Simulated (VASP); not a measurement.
Crystal: AlBP2.

```
B P Al
1.0
     3.49211    0.00000    0.00000
     0.00000    3.49211    0.00000
     0.00000    0.00000    5.21358
B P Al
1 2 1
Direct
  0.00000 0.00000 0.00000
  0.00000 0.50000 0.20914
  0.50000 0.00000 0.79086
  0.50000 0.50000 0.50000
```

Base run:

```yaml
Program: VASP 6.6.1
Functional: PBEsol
Potentials_or_basis: VASP PAW PBE potentials, release 64 (B, P, Al)
Cutoff: 500 eV
k_mesh: 6 × 6 × 4, shifted
Occupations: gaussian, width 0.01 eV
Spin: no spin polarisation
```

Its results: band gap on the k mesh 0.86 eV; pressure -1.1 GPa; largest force 0.227 eV/Å.

Q: The run is repeated on the same cell with these changes: functional from PBEsol to r2SCAN; cutoff from 500 eV to 550 eV; k mesh from 6 × 6 × 4, shifted to 6 × 6 × 4, through Γ. What comes out?

A: Band gap on the k mesh 1.05 eV; pressure -0.4 GPa; largest force 0.020 eV/Å.

Several settings changed at once.

Caveats: the PAW data sets were made with another functional, which shifts forces and pressure a little; a shifted mesh leaves out Γ, where band edges can lie (at least some runs).

A k mesh can miss the band edges.

Wall-clock times with 4 atoms in the input: PBEsol single point, 43 s; r2SCAN single point, 1.9 min. They ran on one MPI rank of Intel Xeon 8481C. Launch command: `mpirun -np 1 vasp_std > vasp.out`. Each time covers all that its run computed. The hosts were shared, so the times are rough.
